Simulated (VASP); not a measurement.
# TiPb3O (Pm-3m) in VASP: single point with PBE

Aim: the single point of TiPb3O with PBE.

Everything below comes from runs of VASP 6.6.1. Logs are shortened: lines on timing, memory, paths and dates and some standing lists are left out, and cuts for length are marked.

### 1 The cell of the first run

The structure is cubic, space group Pm-3m (No. 221). Conventional cell: a = 4.913 Å, b = 4.913 Å, c = 4.913 Å, α = 90.00°, β = 90.00°, γ = 90.00°. Within 4.6 Å of Ti (site symmetry m-3m) lie 12 Pb at 3.47 Å and 8 O at 4.25 Å. Within 3.2 Å of Pb (site symmetry 4/mmm) lie 2 O at 2.46 Å. Within 3.2 Å of O (site symmetry m-3m) lie 6 Pb at 2.46 Å.

The cell was generated, and may not be a known phase.

### 2 Single point, PBE, collinear spin

The input, INCAR:

```
PREC = Accurate
ENCUT = 520
EDIFF = 1E-6
ISMEAR = 0
SIGMA = 0.1
LREAL = F
LASPH = T
NELM = 150
ALGO = Normal
ISIF = 2
LWAVE = F
LCHARG = F
ISPIN = 2
MAGMOM = 1 0 0 0 0
LORBIT = 11
LMAXMIX = 4
GGA = PE
NBANDS = 42
```

The input, KPOINTS:

```
Automatic mesh
0
Gamma
  4 4 4
```

The input, POSCAR:

```
TiPb3O
1.0
    4.9132252028      0.0000000000      0.0000000000
    0.0000000000      4.9132252028      0.0000000000
    0.0000000000      0.0000000000      4.9132252028
Ti Pb O
1 3 1
Direct
    0.5000000000      0.5000000000      0.5000000000
    0.5000000000      0.0000000000      0.0000000000
    0.0000000000      0.5000000000      0.0000000000
    0.0000000000      0.0000000000      0.5000000000
    0.0000000000      0.0000000000      0.0000000000
```

Potentials or basis: VASP PAW PBE potentials, release 64 (Ti_sv, Pb_d, O).

On the command line:

```sh
$ cat potpaw_PBE.64/Ti_sv/POTCAR potpaw_PBE.64/Pb_d/POTCAR potpaw_PBE.64/O/POTCAR > POTCAR
$ mpirun -np 1 vasp_std > vasp.out
```

OUTCAR:

```text
PREC = Accurate
   ENCUT = 520
   EDIFF = 1E-6
   ISMEAR = 0
   LREAL = F
   LASPH = T
   NELM = 150
   ISIF = 2
   ISPIN = 2
   LORBIT = 11
   GGA = PE

 ion  position               nearest neighbor table
   1  0.500  0.500  0.500-   2 3.47   3 3.47   4 3.47   2 3.47   3 3.47   2 3.47   4 3.47   2 3.47
                             3 3.47   4 3.47   3 3.47   4 3.47
   2  0.500  0.000  0.000-   5 2.46   5 2.46   4 3.47   1 3.47   1 3.47   4 3.47   1 3.47   3 3.47
                             1 3.47   3 3.47   4 3.47   3 3.47   4 3.47   3 3.47
   3  0.000  0.500  0.000-   5 2.46   5 2.46   4 3.47   1 3.47   1 3.47   4 3.47   2 3.47   4 3.47
                             2 3.47   4 3.47   1 3.47   2 3.47   1 3.47   2 3.47
   4  0.000  0.000  0.500-   5 2.46   5 2.46   3 3.47   1 3.47   2 3.47   3 3.47   2 3.47   1 3.47
                             3 3.47   3 3.47   1 3.47   2 3.47   2 3.47   1 3.47
   5  0.000  0.000  0.000-   2 2.46   3 2.46   4 2.46   4 2.46   3 2.46   2 2.46

  LATTYP: Found a simple cubic cell.
 ALAT       =     4.9132252028

  Lattice vectors:

 A1 = (   4.9132252028,   0.0000000000,   0.0000000000)
 A2 = (   0.0000000000,   4.9132252028,   0.0000000000)
 A3 = (   0.0000000000,   0.0000000000,   4.9132252028)

Analysis of symmetry for initial positions (statically):
=====================================================================
 Subroutine PRICEL returns:
 Original cell was already a primitive cell.

 Routine SETGRP: Setting up the symmetry group for a
 simple cubic supercell.

 Subroutine GETGRP returns: Found 48 space group operations
 (whereof 48 operations were pure point group operations)
 out of a pool of 48 trial point group operations.

The static configuration has the point symmetry O_h .

Analysis of symmetry for dynamics (positions and initial velocities):
=====================================================================
 Subroutine PRICEL returns:
 Original cell was already a primitive cell.

 Routine SETGRP: Setting up the symmetry group for a
 simple cubic supercell.

 Subroutine GETGRP returns: Found 48 space group operations
 (whereof 48 operations were pure point group operations)
 out of a pool of 48 trial point group operations.

The dynamic configuration has the point symmetry O_h .

Analysis of structural, dynamic, and magnetic symmetry:
=====================================================================
 Subroutine PRICEL returns:
 Original cell was already a primitive cell.

 Routine SETGRP: Setting up the symmetry group for a
 simple cubic supercell.

 Subroutine GETGRP returns: Found 48 space group operations
 (whereof 48 operations were pure point group operations)
 out of a pool of 48 trial point group operations.

The overall configuration has the point symmetry O_h .

 Subroutine INISYM returns: Found 48 space group operations
 (whereof 48 operations are pure point group operations),
 and found     1 'primitive' translations

----------------------------------------------------------------------------------------

                                     Primitive cell

  volume of cell :     118.6042

  direct lattice vectors                    reciprocal lattice vectors
     4.913225203  0.000000000  0.000000000     0.203532295  0.000000000  0.000000000
     0.000000000  4.913225203  0.000000000     0.000000000  0.203532295  0.000000000
     0.000000000  0.000000000  4.913225203     0.000000000  0.000000000  0.203532295

  length of vectors
     4.913225203  4.913225203  4.913225203     0.203532295  0.203532295  0.203532295

  position of ions in fractional coordinates (direct lattice)
     0.500000000  0.500000000  0.500000000
     0.500000000  0.000000000  0.000000000
     0.000000000  0.500000000  0.000000000
     0.000000000  0.000000000  0.500000000
     0.000000000  0.000000000  0.000000000

  ion indices of the primitive-cell ions
   primitive index   ion index
                 1           1
                 2           2
                 3           3
                 4           4
                 5           5

----------------------------------------------------------------------------------------

[... 21 lines left out ...]

 Found     10 irreducible k-points:

 Following reciprocal coordinates:
            Coordinates               Weight
  0.000000  0.000000  0.000000      1.000000
  0.250000  0.000000  0.000000      6.000000
  0.500000  0.000000  0.000000      3.000000
  0.250000  0.250000  0.000000     12.000000
  0.500000  0.250000  0.000000     12.000000
  0.500000  0.500000  0.000000      3.000000
  0.250000  0.250000  0.250000      8.000000
  0.500000  0.250000  0.250000     12.000000
  0.500000  0.500000  0.250000      6.000000
  0.500000  0.500000  0.500000      1.000000
   k-points           NKPTS =     10   k-points in BZ     NKDIM =     10   number of bands    NBANDS=     42
   number of dos      NEDOS =    301   number of ions     NIONS =      5
   total plane-waves  NPLWV =  64000
   dimension x,y,z NGX =    40 NGY =   40 NGZ =   40
   dimension x,y,z NGXF=    80 NGYF=   80 NGZF=   80
   ions per type =               1   3   1
   NGX,Y,Z   is equivalent  to a cutoff of  13.53, 13.53, 13.53 a.u.
   NGXF,Y,Z  is equivalent  to a cutoff of  27.07, 27.07, 27.07 a.u.
 SYSTEM =  unknown system
   PREC   = accura    normal or accurate (medium, high low for compatibility)
   ISTART =      0    job   : 0-new  1-cont  2-samecut
   ICHARG =      2    charge: 1-file 2-atom 10-const
   ISPIN  =      2    spin polarized calculation?
   LNONCOLLINEAR =      F non collinear calculations
   LSORBIT =      F    spin-orbit coupling
   LASPH  =      T    aspherical Exc in radial PAW
   ENCUT  =  520.0 eV  38.22 Ry    6.18 a.u.   9.14  9.14  9.14*2*pi/ulx,y,z
   NELM   =    150;   NELMIN=  2; NELMDL= -5     # of ELM steps
   EDIFF  = 0.1E-05   stopping-criterion for ELM
   LREAL  =      F    real-space projection
[... 7 lines left out ...]
   TEBEG  =    0.0;   TEEND  =   0.0 temperature during run
   PSTRESS=    0.0 pullay stress
   NELECT =      60.0000    total number of electrons
   NUPDOWN=      -1.0000    fix difference up-down
   EMIN   =  10.00;   EMAX   =-10.00  energy-range for DOS
   EFERMI =   0.00;   METHOD = LEGACY
   ISMEAR =     0;   SIGMA  =   0.10  broadening in eV -4-tet -1-fermi 0-gaus
   EFERMI_NEDOS =   21; number of points for ismear=-14 and -15
   IALGO  =     38    algorithm
   IMIX   =      4    mixing-type and parameters
     AMIX     =   0.40;   BMIX     =  1.00
     AMIX_MAG =   1.60;   BMIX_MAG =  1.00
  volume/ion in A,a.u.               =      23.72       160.08
  Fermi-wavevector in a.u.,A,eV,Ry     =   1.304443  2.465041 23.151301  1.701573
  Thomas-Fermi vector in A             =   2.435379
   LORBIT       =     11    0 simple, 1 ext, 2 COOP (PROOUT), +10 PAW based schemes
   GGA     = PE    functional components
   LHFCALC =     F    Hartree Fock is set to
   AEXX    =    0.0000 exact exchange contribution
   IVDW    =     0    specifies the selected vdW correction
   LEPSILON=     F    determine dielectric tensor
   LRPA    =     F    only Hartree local field effects (RPA)
 spin polarized calculation
 Gauss-broadening in eV      SIGMA  =   0.10
  energy-cutoff  :      520.00
  volume of cell :      118.60
 maximum number of plane-waves:      3218
 NGX is ok and might be reduce to    40

 number of electron      59.9999972 magnetization      -0.0001376

 number of electron      59.9999972 magnetization       0.0000764

 Free energy of the ion-electron system (eV)
  ---------------------------------------------------
  ext. energy  EPLUGINS =         0.00000000
  ---------------------------------------------------
  free energy    TOTEN  =       -23.27206915 eV

  energy without entropy =      -23.23439521  energy(sigma->0) =      -23.25323218

 E-fermi :   7.0541     XC(G=0): -10.3623

 val. band max:        7.0285400587   @ k =   0.5000   0.0000   0.0000
 cond. band min:       7.0568542647   @ k =   0.2500   0.2500   0.0000
 fundamental gap:      0.0283142060
 Fermi energy:         7.0540905853

 spin component 1

 k-point     1 :       0.0000    0.0000    0.0000
  band No.  band energies     occupation
      1     -50.8103      1.00000
      2     -27.0557      1.00000
      3     -27.0557      1.00000
      4     -27.0557      1.00000
      5     -12.0956      1.00000
      6      -9.9143      1.00000
[... 439 lines left out ...]
     41      13.0821      0.00000
     42      16.1855      0.00000
 Fermi energy:         7.0540905853

 spin component 2

 k-point     1 :       0.0000    0.0000    0.0000
  band No.  band energies     occupation
      1     -50.8103      1.00000
      2     -27.0557      1.00000
      3     -27.0557      1.00000
      4     -27.0557      1.00000
      5     -12.0956      1.00000
      6      -9.9143      1.00000
[... 439 lines left out ...]
     41      13.0821      0.00000
     42      16.1856      0.00000

------------------------ aborting loop because EDIFF is reached ----------------------------------------

  FORCE on cell =-STRESS in cart. coord.  units (eV):
  Direction    XX          YY          ZZ          XY          YZ          ZX
  --------------------------------------------------------------------------------------
  -------------------------------------------------------------------------------------
  Total       -0.1188376     -0.1188376     -0.1188376     -0.0000000      0.0000000      0.0000000
  in kB       -1.6053304     -1.6053304     -1.6053304     -0.0000000      0.0000000      0.0000000
  external PRESSURE =      -1.6053304 kB  Pullay stress =       0.0000000 kB

 VOLUME and BASIS-vectors are now :
 -----------------------------------------------------------------------------
  energy-cutoff  :      520.00
  volume of cell :      118.60
      direct lattice vectors                 reciprocal lattice vectors
     4.913225203  0.000000000  0.000000000     0.203532295  0.000000000  0.000000000
     0.000000000  4.913225203  0.000000000     0.000000000  0.203532295  0.000000000
     0.000000000  0.000000000  4.913225203     0.000000000  0.000000000  0.203532295

 POSITION                                       TOTAL-FORCE (eV/Angst)
 -----------------------------------------------------------------------------------
      2.45661      2.45661      2.45661         0.000000      0.000000      0.000000
      2.45661      0.00000      0.00000         0.000000      0.000000      0.000000
      0.00000      2.45661      0.00000         0.000000      0.000000      0.000000
      0.00000      0.00000      2.45661         0.000000      0.000000      0.000000
      0.00000      0.00000      0.00000         0.000000      0.000000      0.000000
 -----------------------------------------------------------------------------------
    total drift:                               -0.000000      0.000000     -0.000000

  FREE ENERGIE OF THE ION-ELECTRON SYSTEM (eV)
  ---------------------------------------------------
  free  energy   TOTEN  =       -23.2720691481 eV

  energy  without entropy=      -23.2343952140  energy(sigma->0) =      -23.25323218

 total charge

# of ion       s       p       d       tot
------------------------------------------
    1        2.150   6.000   1.840   9.990
    2        1.378   0.715   9.840  11.933
    3        1.378   0.715   9.840  11.933
    4        1.378   0.715   9.840  11.933
    5        1.590   3.374   0.000   4.964
--------------------------------------------------
tot          7.875  11.519  31.361  50.754

 magnetization (x)

# of ion       s       p       d       tot
------------------------------------------
    1        0.000   0.000  -0.000  -0.000
    2        0.000   0.000   0.000   0.000
    3        0.000   0.000   0.000   0.000
    4        0.000   0.000   0.000   0.000
    5        0.000   0.000   0.000   0.000
--------------------------------------------------
tot          0.000   0.000  -0.000  -0.000
```

Wall time 2.8 min (1 thread of Intel Xeon 8481C, shared host); peak memory 0.32 GiB.

Results:

| Quantity | Value |
| --- | --- |
| Free energy | -23.2721 eV |
| Pressure | -0.2 GPa |
| Band gap on the k mesh | zero (filled and empty bands overlap) |
| Net moment | 0.00 μB per cell |
| Valence electrons inside the program's atomic spheres | Ti 9.99; Pb 11.93; O 4.96 |

Levels at points of the mesh, in eV from the Fermi level:
Spin up:
```tsv
k point	band 25	band 26	band 27	band 28	band 29	band 30	band 31	band 32	band 33	band 34
(0.00, 0.00, 0.00)	-5.35	-5.35	-0.29	-0.29	-0.29	0.16	0.16	0.16	0.29	0.29
(0.50, 0.00, 0.00)	-5.02	-2.20	-1.21	-0.74	-0.72	-0.72	-0.03	-0.03	0.17	0.63
(0.50, 0.50, 0.00)	-4.07	-1.65	-1.65	-1.01	-1.01	0.30	0.30	0.30	0.32	0.48
(0.50, 0.50, 0.50)	-3.28	-3.28	-1.53	-1.53	-1.53	-0.28	-0.06	0.45	0.45	0.71
```
Spin down:
```csv
k point,band 25,band 26,band 27,band 28,band 29,band 30,band 31,band 32,band 33,band 34
"(0.00, 0.00, 0.00)",-5.35,-5.35,-0.29,-0.29,-0.29,0.16,0.16,0.16,0.29,0.29
"(0.50, 0.00, 0.00)",-5.02,-2.20,-1.21,-0.74,-0.72,-0.72,-0.03,-0.03,0.17,0.63
"(0.50, 0.50, 0.00)",-4.07,-1.65,-1.65,-1.01,-1.01,0.30,0.30,0.30,0.32,0.48
"(0.50, 0.50, 0.50)",-3.28,-3.28,-1.53,-1.53,-1.53,-0.28,-0.06,0.45,0.45,0.71
```

Caveat: spin-orbit coupling is left out, which moves the levels of the heavy elements.

The gap in the log of VASP goes by the Fermi energy; the results here count the filled bands.